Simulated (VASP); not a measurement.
Set up this calculation in VASP 6.6.1, as the native input.

| Property | Result |
| --- | --- |
| Task | relaxation of the atoms |
| Functional | PBE |
| Potentials or basis | VASP PAW PBE potentials, release 64 (Ti_sv, C) |
| Cutoff | 520 eV |
| k mesh | 6 × 6 × 1 |
| Occupations | gaussian, width 0.1 eV |
| Spin | no spin polarisation |
| Dipole correction | yes |
| Atoms held fixed (from 0) | [0, 1, 2, 3, 4, 5] |
| Further INCAR settings | ALGO = Normal; EDIFF = 1e-07; IBRION = 2; EDIFFG = -0.025; NSW = 36 |
| Atoms held along some axes (from 0) | atom 6 along a and b |

The structure of Ti6C lies in POSCAR:

```
Ti6C
1.0
    4.6037402166      0.0000000000      0.0000000000
   -2.3018701083      3.9869559800      0.0000000000
    0.0000000000      0.0000000000     19.9968207969
Ti C
6 1
Selective dynamics
Direct
    0.6666666667      0.3333333333      0.2000317971  F F F
    0.3333333333      0.6666666667      0.2470259940  F F F
    0.0000000000      0.0000000000      0.2940201911  F F F
    0.6666666667      0.3333333333      0.3353091166  F F F
    0.3333333333      0.6666666667      0.3717707096  F F F
    0.0000000000      0.0000000000      0.4249085834  F F F
    0.0000000000      0.0000000000      0.5429273437  F F T
```

These files were run (other wordings do the same):

INCAR

```
SYSTEM = Ti6C
  PREC = Accurate
  ENCUT = 520
  EDIFF = 1E-7
  ISMEAR = 0
  SIGMA = 0.1
  LREAL = .False.
  LASPH = .True.
  NELM = 60
  ALGO = Normal
  ISIF = 2
  LWAVE = .False.
  LCHARG = .False.
  LDIPOL = .True.
  IDIPOL = 3
  DIPOL = 0.5 0.5 0.345
  GGA = PE
  IBRION = 2
  NSW = 36
  EDIFFG = -0.025
```

KPOINTS

```
regular mesh
0
Gamma
  6 6 1
  0 0 0
```

Potentials or basis: VASP PAW PBE potentials, release 64 (Ti_sv, C).

Run with:

```sh
$ cat potpaw_PBE.64/Ti_sv/POTCAR potpaw_PBE.64/C/POTCAR > POTCAR
$ mpirun -np 1 vasp_std > vasp.out
```

It gave:

- Energy gained by relaxing: 140.5 meV/atom
- Ionic steps: 7
- Band gap on the k mesh: zero (bands 38 and 39 overlap by 0.09 eV)

Wall time 23 min on 1 thread of Intel(R) Xeon(R) Platinum 8559C (Emerald Rapids) (shared host), peak memory 0.52 GiB.
